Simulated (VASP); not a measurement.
Write the native input for VASP 6.6.1 that does the following.

| Property | Result |
| --- | --- |
| Task | relaxation of cell and atoms |
| Functional | PBEsol |
| Dispersion | D3(BJ) |
| Potentials or basis | VASP PAW PBE potentials, release 64 (In_d, As) |
| Cutoff | 500 eV |
| k mesh | 10 × 10 × 10 |
| Occupations | gaussian, width 0.1 eV |
| Spin | no spin polarisation |
| Target pressure | 1e-06 GPa |
| Dipole correction | no |
| Further INCAR settings | ALGO = Normal; EDIFF = 1e-07; IBRION = 2; EDIFFG = -0.004; NSW = 70; ISIF = 3 |

The structure of InAs lies in POSCAR:

```
InAs
1.0
    0.0000000000      2.9679912659      2.9679912659
    2.9679912659      0.0000000000      2.9679912659
    2.9679912659      2.9679912659      0.0000000000
In As
1 1
Direct
    0.0000000000      0.0000000000      0.0000000000
    0.2500000000      0.2500000000      0.2500000000
```

The input as run:

INCAR

```
SYSTEM = InAs
ALGO = Normal ; EDIFF = 1E-7
EDIFFG = -0.004 ; ENCUT = 500
GGA = PS ; GGA_COMPAT = .FALSE.
IBRION = 2 ; ISIF = 3
ISMEAR = 0 ; IVDW = 12
LASPH = .TRUE. ; LCHARG = .FALSE.
LREAL = .FALSE. ; LWAVE = .FALSE.
NELM = 120 ; NELMIN = 4
NSW = 70 ; PREC = Accurate
PSTRESS = 9.999999999999999e-06 ; SIGMA = 0.1
```

KPOINTS

```
k-points
0
G
  10 10 10
  0 0 0
```

Potentials or basis: VASP PAW PBE potentials, release 64 (In_d, As).

Run with:

```bash
$ cat potpaw_PBE.64/In_d/POTCAR potpaw_PBE.64/As/POTCAR > POTCAR
$ mpirun -np 1 vasp_std > vasp.out
```

Results of the run:

- Relaxed volume: 27.39 Å³/atom
- Relaxed cell: a = 4.263 Å, b = 4.263 Å, c = 4.263 Å, α = 60.00°, β = 60.00°, γ = 60.00°
- Space group after relaxing (to 0.1 Å): F-43m (No. 216)
- Energy change on relaxing (the run minimises the enthalpy): -11.6 meV/atom
- Ionic steps: 3
- Pressure after relaxing: 0.0 GPa
- Band gap on the k mesh: zero (filled and empty bands touch)
- Dispersion energy per atom: -0.319 eV

Caveat: the cell is relaxed towards a set pressure, so the run minimises the enthalpy, not the energy; semilocal functionals underestimate gaps, and a narrow one can read as zero; the PAW data sets were made with another functional, which shifts forces and pressure a little; spin-orbit coupling is left out, which moves the levels of the heavy elements.

Run time: 59 s on 1 thread of Intel Xeon 8481C, on a shared host, peak memory 0.21 GiB.
